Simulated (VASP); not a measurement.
The system is ZnIF, a slab with vacuum.

```
Zn F I
1.0
     3.61721    0.00000    0.00000
    -1.80860    3.13259    0.00000
     0.00000    0.00000   29.23908
Zn F I
1 1 1
Direct
  0.33333 0.66667 0.31771
  0.66667 0.33333 0.35157
  0.66667 0.33333 0.25415
```

Base run:

* Program: VASP 6.6.1
* Functional: LDA
* Potentials or basis: VASP PAW LDA potentials, release 64 (Zn, F, I)
* Cutoff: 520 eV
* k mesh: 12 × 12 × 1
* Occupations: gaussian, width 0.01 eV
* Spin: no spin polarisation

Its results: band gap on the k mesh 0.08 eV; largest force 0.369 eV/Å.

The run is repeated on the same cell with these changes: functional from LDA to r2SCAN; potentials or basis from VASP PAW LDA potentials, release 64 (Zn, F, I) to VASP PAW PBE potentials, release 64 (Zn, F, I). What comes out?

Band gap on the k mesh 0.58 eV; largest force 0.019 eV/Å.

Caveats: semilocal functionals underestimate gaps, and a narrow one can read as zero; spin-orbit coupling is left out, which moves the levels of the heavy elements; the PAW data sets were made with another functional, which shifts forces and pressure a little (at least some runs).

A k mesh can miss the band edges.

Wall time of the runs with 3 atoms in the input: LDA single point, 6.2 min; r2SCAN single point, 17 min. They ran on one MPI rank of virtual AMD Turin. Launch command: `mpirun -np 1 vasp_std > vasp.out`. This isn't a like-for-like benchmark. The hosts were shared with other jobs.
